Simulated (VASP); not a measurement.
# Li3ZrN2 in VASP: a series of runs, part 2 of 3

VASP 6.6.1. Earlier steps stand in the parts before.

## 3. Single point, PBE

This run uses another cell than the first one, of 9.59 Å³/atom, 1.003 times its volume.

File INCAR:

```
  PREC = Accurate
  ENCUT = 750
  EDIFF = 1E-6
  ISMEAR = 0
  SIGMA = 0.15
  LREAL = False
  LASPH = True
  NELM = 120
  ALGO = Normal
  ISIF = 2
  LWAVE = False
  LCHARG = False
  GGA = PE
  NBANDS = 24
  GGA_COMPAT = False
```

File KPOINTS:

```
Automatic mesh
0
Gamma
  3 3 3
```

File POSCAR:

```
Li3ZrN2
1.0
    4.4703028846      0.0000000027      0.0000000000
   -2.2351514446      3.8713958594      0.0000000000
    0.0000000000      0.0000000000      3.3235570269
Li Zr N
3 1 2
Direct
    0.0000000000      0.5000000000      0.0000000000
    0.5000000000      0.0000000000      0.0000000000
    0.5000000000      0.5000000000      0.0000000000
    0.0000000000      0.0000000000      0.5000000000
    0.3333333333      0.6666666667      0.5269933438
    0.6666666667      0.3333333333      0.4730066562
```

Potentials or basis: VASP PAW PBE potentials, release 64 (Li_sv, Zr_sv, N).

Started as:

```sh
cat potpaw_PBE.64/Li_sv/POTCAR potpaw_PBE.64/Zr_sv/POTCAR potpaw_PBE.64/N/POTCAR > POTCAR
mpirun -np 1 vasp_std > vasp.out
```

Wall time 40 s (1 thread of Intel Xeon 8259CL, shared host); peak memory 0.21 GiB.

It converged, with:

* Free energy: -31.4270 eV
* Pressure: -0.4 GPa
* Largest force: 0.039 eV/Å

Forces on the atoms (eV/Å):
```
Li   0.000  0.000  0.000
Li   0.000  0.000  0.000
Li   0.000  0.000  0.000
Zr   0.000  0.000  0.000
N    0.000  0.000 -0.039
N    0.000  0.000  0.039
```

Stress tensor (GPa, compression positive):
```
-0.37  0.00  0.00
 0.00 -0.37  0.00
 0.00  0.00 -0.60
```

Levels at points of the mesh, in eV from the Fermi level:
| k point | band 13 | band 14 | band 15 | band 16 | band 17 | band 18 |
| --- | --- | --- | --- | --- | --- | --- |
| (0.00, 0.00, 0.00) | -2.08 | -0.80 | -0.80 | -0.07 | 2.69 | 2.69 |

Caveat: the k points lie up to 0.63 Å⁻¹ apart.

## 4. Single point, PBE

This run uses another cell than the first one, of 10.98 Å³/atom, 1.148 times its volume.

File INCAR:

```
SYSTEM = Li3ZrN2
  ALGO = Normal
  EDIFF = 1E-6
  ENCUT = 750
  GGA = PE
  GGA_COMPAT = .FALSE.
  ISIF = 2
  ISMEAR = 0
  LASPH = .TRUE.
  LCHARG = .FALSE.
  LREAL = .FALSE.
  LWAVE = .FALSE.
  NBANDS = 24
  NELM = 120
  PREC = Accurate
  SIGMA = 0.15
```

File KPOINTS:

```
k-points
0
G
  3 3 3
  0 0 0
```

File POSCAR:

```
Li3ZrN2
1.0
    5.5411254457     -0.0000000033      0.0000000000
   -2.7705627199      4.7987554032      0.0000000000
    0.0000000000      0.0000000000      2.4776545554
Li Zr N
3 1 2
Direct
    0.5000000992      0.0000000000      0.0000000000
    0.0000000000      0.5000000992      0.0000000000
    0.4999999008      0.4999999008      0.0000000000
    0.0000000000      0.0000000000      0.0000000000
    0.3333333333      0.6666666667      0.5000436191
    0.6666666667      0.3333333333      0.4999563809
```

Potentials or basis: VASP PAW PBE potentials, release 64 (Li_sv, Zr_sv, N).

Started as:

```sh
cat potpaw_PBE.64/Li_sv/POTCAR potpaw_PBE.64/Zr_sv/POTCAR potpaw_PBE.64/N/POTCAR > POTCAR
mpirun -np 1 vasp_std > vasp.out
```

OUTCAR:

```text
SYSTEM = Li3ZrN2
   EDIFF = 1E-6
   ENCUT = 750
   GGA = PE
   ISIF = 2
   ISMEAR = 0
   LASPH = .TRUE.
   LREAL = .FALSE.
   NELM = 120
   PREC = Accurate

 ion  position               nearest neighbor table
   1  0.500  0.000  0.000-   5 2.02   6 2.02   5 2.02   6 2.02   4 2.77   4 2.77
   2  0.000  0.500  0.000-   5 2.02   6 2.02   5 2.02   6 2.02   4 2.77   4 2.77
   3  0.500  0.500  0.000-   6 2.02   5 2.02   6 2.02   5 2.02   4 2.77   4 2.77
   4  0.000  0.000  0.000-   2 2.77   1 2.77   3 2.77   2 2.77   1 2.77   3 2.77
   5  0.333  0.667  0.500-   1 2.02   2 2.02   3 2.02   1 2.02   2 2.02   3 2.02
   6  0.667  0.333  0.500-   1 2.02   2 2.02   3 2.02   1 2.02   2 2.02   3 2.02

  LATTYP: Found a hexagonal cell.
 ALAT       =     5.5411254457
 C/A-ratio  =     0.4471392282

  Lattice vectors:

 A1 = (   5.5411254457,  -0.0000000033,   0.0000000000)
 A2 = (  -2.7705627199,   4.7987554032,   0.0000000000)
 A3 = (   0.0000000000,   0.0000000000,   2.4776545554)

Analysis of symmetry for initial positions (statically):
=====================================================================
 Subroutine PRICEL returns:
 Original cell was already a primitive cell.

 Routine SETGRP: Setting up the symmetry group for a
 hexagonal supercell.

 Subroutine GETGRP returns: Found 12 space group operations
 (whereof 12 operations were pure point group operations)
 out of a pool of 24 trial point group operations.

The static configuration has the point symmetry D_3d.

Analysis of symmetry for dynamics (positions and initial velocities):
=====================================================================
 Subroutine PRICEL returns:
 Original cell was already a primitive cell.

 Routine SETGRP: Setting up the symmetry group for a
 hexagonal supercell.

 Subroutine GETGRP returns: Found 12 space group operations
 (whereof 12 operations were pure point group operations)
 out of a pool of 24 trial point group operations.

The dynamic configuration has the point symmetry D_3d.

 Subroutine INISYM returns: Found 12 space group operations
 (whereof 12 operations are pure point group operations),
 and found     1 'primitive' translations

----------------------------------------------------------------------------------------

                                     Primitive cell

  volume of cell :      65.8821

  direct lattice vectors                    reciprocal lattice vectors
     5.541125446 -0.000000003  0.000000000     0.180468753  0.104193683  0.000000000
    -2.770562720  4.798755403  0.000000000     0.000000000  0.208387366  0.000000000
     0.000000000  0.000000000  2.477654555     0.000000000  0.000000000  0.403607516

  length of vectors
     5.541125446  5.541125446  2.477654555     0.208387366  0.208387366  0.403607516

  position of ions in fractional coordinates (direct lattice)
     0.500000099  1.000000000  0.000000000
     0.000000000  0.500000099  0.000000000
     0.499999901  0.499999901  0.000000000
     0.000000000  0.000000000  0.000000000
     0.333333333  0.666666667  0.500043619
     0.666666667  0.333333333  0.499956381

  ion indices of the primitive-cell ions
   primitive index   ion index
                 1           1
[... 29 lines left out ...]

 Found      7 irreducible k-points:

 Following reciprocal coordinates:
            Coordinates               Weight
  0.000000  0.000000  0.000000      1.000000
  0.333333 -0.000000  0.000000      6.000000
  0.333333  0.333333  0.000000      2.000000
  0.000000  0.000000  0.333333      2.000000
  0.333333 -0.000000  0.333333      6.000000
 -0.000000  0.333333  0.333333      6.000000
  0.333333  0.333333  0.333333      4.000000
   k-points           NKPTS =      7   k-points in BZ     NKDIM =      7   number of bands    NBANDS=     24
   number of dos      NEDOS =    301   number of ions     NIONS =      6
   total plane-waves  NPLWV =  60000
   dimension x,y,z NGX =    50 NGY =   50 NGZ =   24
   dimension x,y,z NGXF=   100 NGYF=  100 NGZF=   48
   ions per type =               3   1   2
   NGX,Y,Z   is equivalent  to a cutoff of  15.00, 15.00, 16.10 a.u.
   NGXF,Y,Z  is equivalent  to a cutoff of  30.00, 30.00, 32.21 a.u.
 SYSTEM =  Li3ZrN2
   PREC   = accura    normal or accurate (medium, high low for compatibility)
   ISTART =      0    job   : 0-new  1-cont  2-samecut
   ICHARG =      2    charge: 1-file 2-atom 10-const
   ISPIN  =      1    spin polarized calculation?
   LNONCOLLINEAR =      F non collinear calculations
   LSORBIT =      F    spin-orbit coupling
   LASPH  =      T    aspherical Exc in radial PAW
   ENCUT  =  750.0 eV  55.12 Ry    7.42 a.u.  12.37 12.37  5.53*2*pi/ulx,y,z
   NELM   =    120;   NELMIN=  2; NELMDL= -5     # of ELM steps
   EDIFF  = 0.1E-05   stopping-criterion for ELM
   LREAL  =      F    real-space projection
   EDIFFG = 0.1E-04   stopping-criterion for IOM
   NSW    =      0    number of steps for IOM
   IBRION =     -1    ionic relax: 0-MD 1-quasi-New 2-CG
   NFREE  =      0    steps in history (QN), initial steepest desc. (CG)
   ISIF   =      2    stress and relaxation
   ISYM   =      2    0-nonsym 1-usesym 2-fastsym
   POTIM  = 0.5000    time-step for ionic-motion
   TEBEG  =    0.0;   TEEND  =   0.0 temperature during run
   PSTRESS=    0.0 pullay stress
   NELECT =      31.0000    total number of electrons
   NUPDOWN=      -1.0000    fix difference up-down
   EMIN   =  10.00;   EMAX   =-10.00  energy-range for DOS
   EFERMI =   0.00;   METHOD = LEGACY
   ISMEAR =     0;   SIGMA  =   0.15  broadening in eV -4-tet -1-fermi 0-gaus
   EFERMI_NEDOS =   21; number of points for ismear=-14 and -15
   IALGO  =     38    algorithm
   IMIX   =      4    mixing-type and parameters
     AMIX     =   0.40;   BMIX     =  1.00
     AMIX_MAG =   1.60;   BMIX_MAG =  1.00
  volume/ion in A,a.u.               =      10.98        74.10
  Fermi-wavevector in a.u.,A,eV,Ry     =   1.273326  2.406237 22.059930  1.621359
  Thomas-Fermi vector in A             =   2.406156
   LORBIT       =      0    0 simple, 1 ext, 2 COOP (PROOUT), +10 PAW based schemes
   GGA     = PE    functional components
   LHFCALC =     F    Hartree Fock is set to
   AEXX    =    0.0000 exact exchange contribution
   IVDW    =     0    specifies the selected vdW correction
   LEPSILON=     F    determine dielectric tensor
   LRPA    =     F    only Hartree local field effects (RPA)
 non-spin polarized calculation
 Gauss-broadening in eV      SIGMA  =   0.15
  energy-cutoff  :      750.00
  volume of cell :       65.88
 maximum number of plane-waves:      3131
 NGX is ok and might be reduce to    50
   NGX = 25   NGY = 25   NGZ = 11

 number of electron      30.9999990 magnetization

 Free energy of the ion-electron system (eV)
  ---------------------------------------------------
  ext. energy  EPLUGINS =         0.00000000
  ---------------------------------------------------
  free energy    TOTEN  =       -28.39155367 eV

  energy without entropy =      -28.32889640  energy(sigma->0) =      -28.36022503

 E-fermi :   5.5011     XC(G=0): -10.3949

 val. band max:        5.4838587743   @ k =   0.3333   0.3333   0.3333
 cond. band min:       5.5961321143   @ k =  -0.0000   0.3333   0.3333
 fundamental gap:      0.1122733400
 Fermi energy:         5.5011117458

 k-point     1 :       0.0000    0.0000    0.0000
  band No.  band energies     occupation
      1     -43.9046      2.00000
      2     -39.1101      2.00000
      3     -39.0708      2.00000
      4     -39.0708      2.00000
      5     -22.0719      2.00000
      6     -22.0719      2.00000
[... 178 lines left out ...]
     23      12.5339      0.00000
     24      15.1086      0.00000

------------------------ aborting loop because EDIFF is reached ----------------------------------------

  FORCE on cell =-STRESS in cart. coord.  units (eV):
  Direction    XX          YY          ZZ          XY          YZ          ZX
  --------------------------------------------------------------------------------------
  -------------------------------------------------------------------------------------
  Total        0.0479584      0.0479584      0.0670512      0.0000000     -0.0000000      0.0000000
  in kB        1.1662941      1.1662941      1.6306096      0.0000000     -0.0000000      0.0000000
  external PRESSURE =       1.3210659 kB  Pullay stress =       0.0000000 kB

 VOLUME and BASIS-vectors are now :
 -----------------------------------------------------------------------------
  energy-cutoff  :      750.00
  volume of cell :       65.88
      direct lattice vectors                 reciprocal lattice vectors
     5.541125446 -0.000000003  0.000000000     0.180468753  0.104193683  0.000000000
    -2.770562720  4.798755403  0.000000000     0.000000000  0.208387366  0.000000000
     0.000000000  0.000000000  2.477654555     0.000000000  0.000000000  0.403607516

 POSITION                                       TOTAL-FORCE (eV/Angst)
 -----------------------------------------------------------------------------------
      2.77056     -0.00000      0.00000        -0.000000      0.000000      0.000000
     -1.38528      2.39938      0.00000         0.000000      0.000000      0.000000
      1.38528      2.39938      0.00000         0.000000      0.000000      0.000000
      0.00000      0.00000      0.00000         0.000000      0.000000      0.000000
      0.00000      3.19917      1.23894         0.000000     -0.000000     -0.000398
      2.77056      1.59959      1.23872         0.000000      0.000000      0.000398
 -----------------------------------------------------------------------------------
    total drift:                               -0.000000     -0.000000      0.000000

  FREE ENERGIE OF THE ION-ELECTRON SYSTEM (eV)
  ---------------------------------------------------
  free  energy   TOTEN  =       -28.3915536694 eV

  energy  without entropy=      -28.3288963972  energy(sigma->0) =      -28.36022503
```

Wall time 48 s (1 thread of Intel Xeon 8259CL, shared host); peak memory 0.24 GiB.

What came out:

- Free energy: -28.3916 eV
- Pressure: 0.1 GPa

Levels at points of the mesh, in eV from the Fermi level:
```
           k point  band 13  band 14  band 15  band 16  band 17  band 18  band 19  band 20
(0.00, 0.00, 0.00)    -3.04    -2.30    -0.71     1.28     1.28     1.35     1.71     3.56
```

Caveat: the k points lie up to 0.85 Å⁻¹ apart.

(Continued in part 3 of 3.)
